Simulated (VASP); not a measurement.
# NiCl (Fm-3m) in VASP: single point with PBE

Aim: the single point of NiCl with PBE.

All numbers are computed with VASP 6.6.1; they aren't measurements. Logs are shortened: lines on timing, memory, paths and dates and some standing lists are left out, and cuts for length are marked.

## (1) The cell of the first run

It takes space group Fm-3m (No. 225, cubic). The conventional cell has a = 5.296 Å, b = 5.296 Å, c = 5.296 Å, α = 90.00°, β = 90.00°, γ = 90.00°. Cl (site symmetry m-3m) has 6 Ni at 2.65 Å within 3.5 Å. Within 3.5 Å of Ni (site symmetry m-3m) lie 6 Cl at 2.65 Å.

## (2) Single point, PBE

The input, INCAR:

```
SYSTEM = NiCl
PREC     = Accurate       ! precision mode
ENCUT    = 600            ! plane-wave cutoff, eV
EDIFF    = 1E-6           ! SCF threshold, eV
ISMEAR   = -1             ! smearing method
SIGMA    = 0.1            ! smearing width, eV
LREAL    = .False.        ! projectors in reciprocal space
LASPH    = .True.         ! aspherical terms in the spheres
NELM     = 120            ! most SCF steps
ALGO     = Normal         ! electronic algorithm
ISIF     = 2              ! what is computed and relaxed
LWAVE    = .False.        ! write WAVECAR
LCHARG   = .False.        ! write CHGCAR
GGA      = PE             ! functional
NBANDS   = 16             ! bands
GGA_COMPAT= .False.
```

The input, KPOINTS:

```
regular mesh
0
Gamma
  11 11 11
  0 0 0
```

The input, POSCAR:

```
NiCl
1.0
    0.0000000000      2.6479610000      2.6479610000
    2.6479610000      0.0000000000      2.6479610000
    2.6479610000      2.6479610000      0.0000000000
Cl Ni
1 1
Direct
    0.5000000000      0.5000000000      0.5000000000
    0.0000000000      0.0000000000      0.0000000000
```

Potentials or basis: VASP PAW PBE potentials, release 64 (Cl, Ni).

Run with:

```
$ cat potpaw_PBE.64/Cl/POTCAR potpaw_PBE.64/Ni/POTCAR > POTCAR
$ mpirun -np 1 vasp_std > vasp.out
```

OUTCAR:

```text
SYSTEM = NiCl
   PREC = Accurate
   ENCUT = 600
   EDIFF = 1E-6
   ISMEAR = -1
   LREAL = .False.
   LASPH = .True.
   NELM = 120
   ISIF = 2
   GGA = PE

 ion  position               nearest neighbor table
   1  0.500  0.500  0.500-   2 2.65   2 2.65   2 2.65   2 2.65   2 2.65   2 2.65
   2  0.000  0.000  0.000-   1 2.65   1 2.65   1 2.65   1 2.65   1 2.65   1 2.65

  LATTYP: Found a face centered cubic cell.
 ALAT       =     5.2959220000

  Lattice vectors:

 A1 = (   0.0000000000,   2.6479610000,   2.6479610000)
 A2 = (   2.6479610000,   0.0000000000,   2.6479610000)
 A3 = (   2.6479610000,   2.6479610000,   0.0000000000)

Analysis of symmetry for initial positions (statically):
=====================================================================
 Subroutine PRICEL returns:
 Original cell was already a primitive cell.

 Routine SETGRP: Setting up the symmetry group for a
 face centered cubic supercell.

 Subroutine GETGRP returns: Found 48 space group operations
 (whereof 48 operations were pure point group operations)
 out of a pool of 48 trial point group operations.

The static configuration has the point symmetry O_h .

Analysis of symmetry for dynamics (positions and initial velocities):
=====================================================================
 Subroutine PRICEL returns:
 Original cell was already a primitive cell.

 Routine SETGRP: Setting up the symmetry group for a
 face centered cubic supercell.

 Subroutine GETGRP returns: Found 48 space group operations
 (whereof 48 operations were pure point group operations)
 out of a pool of 48 trial point group operations.

The dynamic configuration has the point symmetry O_h .

 Subroutine INISYM returns: Found 48 space group operations
 (whereof 48 operations are pure point group operations),
 and found     1 'primitive' translations

----------------------------------------------------------------------------------------

                                     Primitive cell

  volume of cell :      37.1334

  direct lattice vectors                    reciprocal lattice vectors
     0.000000000  2.647961000  2.647961000    -0.188824533  0.188824533  0.188824533
     2.647961000  0.000000000  2.647961000     0.188824533 -0.188824533  0.188824533
     2.647961000  2.647961000  0.000000000     0.188824533  0.188824533 -0.188824533

  length of vectors
     3.744782359  3.744782359  3.744782359     0.327053685  0.327053685  0.327053685

  position of ions in fractional coordinates (direct lattice)
     0.500000000  0.500000000  0.500000000
     0.000000000  0.000000000  0.000000000

  ion indices of the primitive-cell ions
   primitive index   ion index
                 1           1
                 2           2

----------------------------------------------------------------------------------------

 KPOINTS: regular mesh

Automatic generation of k-mesh.
 Grid dimensions read from file:
 generate k-points for:   11   11   11

 Generating k-lattice:

  Cartesian coordinates                     Fractional coordinates (reciprocal lattice)
    -0.017165867  0.017165867  0.017165867     0.090909091  0.000000000  0.000000000
     0.017165867 -0.017165867  0.017165867     0.000000000  0.090909091  0.000000000
     0.017165867  0.017165867 -0.017165867     0.000000000  0.000000000  0.090909091

  Length of vectors
     0.029732153  0.029732153  0.029732153

  Shift w.r.t. Gamma in fractional coordinates (k-lattice)
     0.000000000  0.000000000  0.000000000

 Subroutine IBZKPT returns following result:
 ===========================================

 Found     56 irreducible k-points:

 Following reciprocal coordinates:
            Coordinates               Weight
  0.000000  0.000000  0.000000      1.000000
  0.090909  0.000000  0.000000      8.000000
  0.181818  0.000000  0.000000      8.000000
  0.272727  0.000000  0.000000      8.000000
  0.363636  0.000000  0.000000      8.000000
  0.454545  0.000000  0.000000      8.000000
[... 16 lines left out ...]
 -0.272727  0.181818  0.000000     24.000000
 -0.181818  0.181818  0.000000     12.000000
 [... further k-points ...]
   k-points           NKPTS =     56   k-points in BZ     NKDIM =     56   number of bands    NBANDS=     16
   number of dos      NEDOS =    301   number of ions     NIONS =      2
   total plane-waves  NPLWV =  27000
   dimension x,y,z NGX =    30 NGY =   30 NGZ =   30
   dimension x,y,z NGXF=    60 NGYF=   60 NGZF=   60
   ions per type =               1   1
   NGX,Y,Z   is equivalent  to a cutoff of  13.32, 13.32, 13.32 a.u.
   NGXF,Y,Z  is equivalent  to a cutoff of  26.64, 26.64, 26.64 a.u.
 SYSTEM =  NiCl
   PREC   = accura    normal or accurate (medium, high low for compatibility)
   ISTART =      0    job   : 0-new  1-cont  2-samecut
   ICHARG =      2    charge: 1-file 2-atom 10-const
   ISPIN  =      1    spin polarized calculation?
   LNONCOLLINEAR =      F non collinear calculations
   LSORBIT =      F    spin-orbit coupling
   LASPH  =      T    aspherical Exc in radial PAW
   ENCUT  =  600.0 eV  44.10 Ry    6.64 a.u.   7.48  7.48  7.48*2*pi/ulx,y,z
   NELM   =    120;   NELMIN=  2; NELMDL= -5     # of ELM steps
   EDIFF  = 0.1E-05   stopping-criterion for ELM
   LREAL  =      F    real-space projection
   EDIFFG = 0.1E-04   stopping-criterion for IOM
   NSW    =      0    number of steps for IOM
   IBRION =     -1    ionic relax: 0-MD 1-quasi-New 2-CG
   NFREE  =      0    steps in history (QN), initial steepest desc. (CG)
   ISIF   =      2    stress and relaxation
   ISYM   =      2    0-nonsym 1-usesym 2-fastsym
   POTIM  = 0.5000    time-step for ionic-motion
   TEBEG  =    0.0;   TEEND  =   0.0 temperature during run
   PSTRESS=    0.0 pullay stress
   NELECT =      17.0000    total number of electrons
   NUPDOWN=      -1.0000    fix difference up-down
   EMIN   =  10.00;   EMAX   =-10.00  energy-range for DOS
   EFERMI =   0.00;   METHOD = LEGACY
   ISMEAR =    -1;   SIGMA  =   0.10  broadening in eV -4-tet -1-fermi 0-gaus
   EFERMI_NEDOS =   21; number of points for ismear=-14 and -15
   IALGO  =     38    algorithm
   IMIX   =      4    mixing-type and parameters
     AMIX     =   0.40;   BMIX     =  1.00
     AMIX_MAG =   1.60;   BMIX_MAG =  1.00
  volume/ion in A,a.u.               =      18.57       125.29
  Fermi-wavevector in a.u.,A,eV,Ry     =   1.261739  2.384341 21.660278  1.591986
  Thomas-Fermi vector in A             =   2.395183
   LORBIT       =      0    0 simple, 1 ext, 2 COOP (PROOUT), +10 PAW based schemes
   GGA     = PE    functional components
   LHFCALC =     F    Hartree Fock is set to
   AEXX    =    0.0000 exact exchange contribution
   IVDW    =     0    specifies the selected vdW correction
   LEPSILON=     F    determine dielectric tensor
   LRPA    =     F    only Hartree local field effects (RPA)
 non-spin polarized calculation
  energy-cutoff  :      600.00
  volume of cell :       37.13
 maximum number of plane-waves:      1258
 NGX is ok and might be reduce to    30

 number of electron      17.0000010 magnetization

 Free energy of the ion-electron system (eV)
  ---------------------------------------------------
  ext. energy  EPLUGINS =         0.00000000
  ---------------------------------------------------
  free energy    TOTEN  =        -6.86039574 eV

  energy without entropy =       -6.73852448  energy(sigma->0) =       -6.79946011

 E-fermi :   5.1039     XC(G=0): -10.0534

 val. band max:        5.0844977682   @ k =  -0.2727   0.3636   0.0909
 cond. band min:       5.1077661503   @ k =  -0.3636   0.2727   0.0909
 fundamental gap:      0.0232683821
 Fermi energy:         5.1038855219

 k-point     1 :       0.0000    0.0000    0.0000
  band No.  band energies     occupation
      1     -11.9991      2.00000
      2       1.2545      2.00000
      3       1.2545      2.00000
      4       1.2545      2.00000
      5       4.1822      1.99980
      6       4.1822      1.99980
[... 8 lines left out ...]
     15      17.0490      0.00000
     16      17.0490      0.00000

 k-point     2 :       0.0909    0.0000    0.0000
  band No.  band energies     occupation
      1     -11.9574      2.00000
      2       0.8536      2.00000
      3       1.1664      2.00000
      4       1.1664      2.00000
      5       4.2163      1.99972
      6       4.2163      1.99972
[... 8 lines left out ...]
     15      15.7653      0.00000
     16      16.9152      0.00000

 k-point     3 :       0.1818    0.0000    0.0000
  band No.  band energies     occupation
      1     -11.8420      2.00000
      2       0.0256      2.00000
      3       0.9568      2.00000
      4       0.9568      2.00000
      5       4.2962      1.99938
      6       4.2962      1.99938
[... 8 lines left out ...]
     15      15.5660      0.00000
     16      16.6415      0.00000

 k-point     4 :       0.2727    0.0000    0.0000
  band No.  band energies     occupation
      1     -11.6827      2.00000
      2      -0.8142      2.00000
      3       0.7231      2.00000
      4       0.7231      2.00000
      5       4.4043      1.99817
      6       4.4043      1.99817
[... 8 lines left out ...]
     15      16.1799      0.00000
     16      16.5503      0.00000

 k-point     5 :       0.3636    0.0000    0.0000
  band No.  band energies     occupation
      1     -11.5268      2.00000
      2      -1.4694      2.00000
      3       0.5361      2.00000
      4       0.5361      2.00000
      5       4.5071      1.99489
      6       4.5071      1.99489
[... 8 lines left out ...]
     15      17.1031      0.00000
     16      17.1031      0.00000

 k-point     6 :       0.4545    0.0000    0.0000
  band No.  band energies     occupation
      1     -11.4293      2.00000
      2      -1.8276      2.00000
      3       0.4343      2.00000
      4       0.4343      2.00000
      5       4.5698      1.99046
      6       4.5698      1.99046
[... 8 lines left out ...]
     15      17.9842      0.00000
     16      17.9842      0.00000
[... 267 lines left out ...]
 k-point    21 :      -0.4545    0.1818    0.0000
  band No.  band energies     occupation
      1     -11.3668      2.00000
      2      -1.5594      2.00000
      3       0.0020      2.00000
      4       0.3751      2.00000
      5       4.4465      1.99721
      6       4.5956      1.98768
[... 8 lines left out ...]
     15      18.0066      0.00000
     16      19.2655      0.00000

 k-point    22 :      -0.3636    0.1818    0.0000
  band No.  band energies     occupation
      1     -11.3957      2.00000
      2      -1.4815      2.00000
      3       0.0075      2.00000
      4       0.4002      2.00000
      5       4.5170      1.99436
      6       4.5369      1.99313
[... 8 lines left out ...]
     15      17.9968      0.00000
     16      18.8126      0.00000

 k-point    23 :      -0.2727    0.1818    0.0000
  band No.  band energies     occupation
      1     -11.4978      2.00000
      2      -1.1951      2.00000
      3       0.1711      2.00000
      4       0.5020      2.00000
      5       4.4490      1.99714
      6       4.4505      1.99710
[... 8 lines left out ...]
     15      18.5693      0.00000
     16      18.9288      0.00000

 k-point    24 :      -0.1818    0.1818    0.0000
  band No.  band energies     occupation
      1     -11.6350      2.00000
      2      -0.7866      2.00000
      3       0.4690      2.00000
      4       0.6576      2.00000
      5       4.3662      1.99875
      6       4.3905      1.99841
[... 8 lines left out ...]
     15      17.7789      0.00000
     16      18.6686      0.00000

 [... further k-points ...]

------------------------ aborting loop because EDIFF is reached ----------------------------------------

  FORCE on cell =-STRESS in cart. coord.  units (eV):
  Direction    XX          YY          ZZ          XY          YZ          ZX
  --------------------------------------------------------------------------------------
  -------------------------------------------------------------------------------------
  Total       -2.1243868     -2.1243868     -2.1243868      0.0000000      0.0000000      0.0000000
  in kB      -91.6599117    -91.6599117    -91.6599117      0.0000000      0.0000000      0.0000000
  external PRESSURE =     -91.6599117 kB  Pullay stress =       0.0000000 kB

 VOLUME and BASIS-vectors are now :
 -----------------------------------------------------------------------------
  energy-cutoff  :      600.00
  volume of cell :       37.13
      direct lattice vectors                 reciprocal lattice vectors
     0.000000000  2.647961000  2.647961000    -0.188824533  0.188824533  0.188824533
     2.647961000  0.000000000  2.647961000     0.188824533 -0.188824533  0.188824533
     2.647961000  2.647961000  0.000000000     0.188824533  0.188824533 -0.188824533

 POSITION                                       TOTAL-FORCE (eV/Angst)
 -----------------------------------------------------------------------------------
      2.64796      2.64796      2.64796         0.000000      0.000000     -0.000000
      0.00000      0.00000      0.00000         0.000000     -0.000000      0.000000
 -----------------------------------------------------------------------------------
    total drift:                               -0.000000      0.000000      0.000000

  FREE ENERGIE OF THE ION-ELECTRON SYSTEM (eV)
  ---------------------------------------------------
  free  energy   TOTEN  =        -6.8603957398 eV

  energy  without entropy=       -6.7385244797  energy(sigma->0) =       -6.79946011
```

It took 34 s on 1 thread of Intel Xeon 8259CL, shared host; peak memory 0.19 GiB.

Results:

- Free energy: -6.8604 eV
- Pressure: -9.2 GPa
- Band gap on the k mesh: zero (an odd number of electrons rules out a gap without spin polarisation)

Caveat: the cell stands under tension; an odd number of electrons without spin polarisation forces a metal; a magnetic or distorted state may lie lower; the run has no spin polarisation; semilocal functionals often make such compounds metallic where correlation or magnetic order opens a gap, which also shifts bond lengths. With open d or f shells a metallic result of PBE can be an artefact of self-interaction; +U or a hybrid may open a gap.

The gap in the log of VASP goes by the Fermi energy; the results here count the filled bands.